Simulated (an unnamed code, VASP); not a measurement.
**Tc: VASP beside the unnamed code**

INCAR

```
PREC = Accurate ; ENCUT = 520
EDIFF = 1E-7 ; ISMEAR = -1
SIGMA = 0.05 ; LREAL = F
LASPH = T ; NELM = 150
ALGO = Normal ; ISIF = 2
LWAVE = F ; LCHARG = F
MAGMOM = 0 0 0 0 0 0 ; LORBIT = 11
LSORBIT = T ; GGA_COMPAT = F
LORBMOM = T ; LMAXMIX = 4
GGA = PE ; NBANDS = 38
```

The input KPOINTS:

```
Automatic mesh
0
Gamma
  15 15 8
```

Contents of POSCAR:

```
Tc
1.0
    2.7400001704      0.0000000000      0.0000000000
   -1.3700000852      2.3729097540      0.0000000000
    0.0000000000      0.0000000000      4.3980000000
Tc
2
Direct
    0.3333333333      0.6666666667      0.2500000000
    0.6666666667      0.3333333333      0.7500000000
```

Input for the unnamed code:

```yaml
crystal:
  lattice:
    - [2.7400001704, 0.0, 0.0]
    - [-1.3700000852, 2.372909754, 0.0]
    - [0.0, 0.0, 4.398]
  atoms:
    - { symbol: Tc, position: [0.3333333333, 0.6666666667, 0.25] }
    - { symbol: Tc, position: [0.6666666667, 0.3333333333, 0.75] }
kpoints:
  mp_grid: { grid: [15, 15, 8] }
  band_path:
    path:
      - [0.0, 0.0, 0.0]
      - [0.5, 0.0, 0.0]
      - [0.3333333333, 0.3333333333, 0.0]
      - [0.0, 0.0, 0.0]
      - [0.0, 0.0, 0.5]
      - [0.5, 0.0, 0.5]
      - [0.3333333333, 0.3333333333, 0.5]
      - [0.0, 0.0, 0.5]
      - [0.5, 0.0, 0.5]
    npoints: 5
scf:
  occupations: { method: fermi_dirac, width: 0.05 }
hamiltonian:
  xc: pbe
  pseudopotentials: { kind: all_electron, lapw: { basis_error: 0.001 } }
output:
  forces: true
  stress: true
  eigenvalues: true
magnetization:
  noncollinear: true
  spin_orbit: true
```

Alike in both runs: task single point; functional PBE; k mesh 15 × 15 × 8; occupations fermi-dirac, width 0.05 eV; non-collinear spin, spin-orbit coupling.

|  | VASP | unnamed code |
| --- | --- | --- |
| version | VASP 6.6.1 | unnamed code |
| potentials or method | VASP PAW PBE potentials, release 64 (Tc_pv), cutoff 520 eV | all-electron LAPW |

VASP gave:

| Property | Result |
| --- | --- |
| pressure (GPa) | 2.5 |
| traceless stress, the component that is largest in VASP (GPa) | -1.06 |

Estimate the unnamed code's values.

pressure (GPa): 3.1; traceless stress, the component that is largest in VASP (GPa): -1.01.

The unnamed code ran all-electron here, and VASP with PAW potentials.
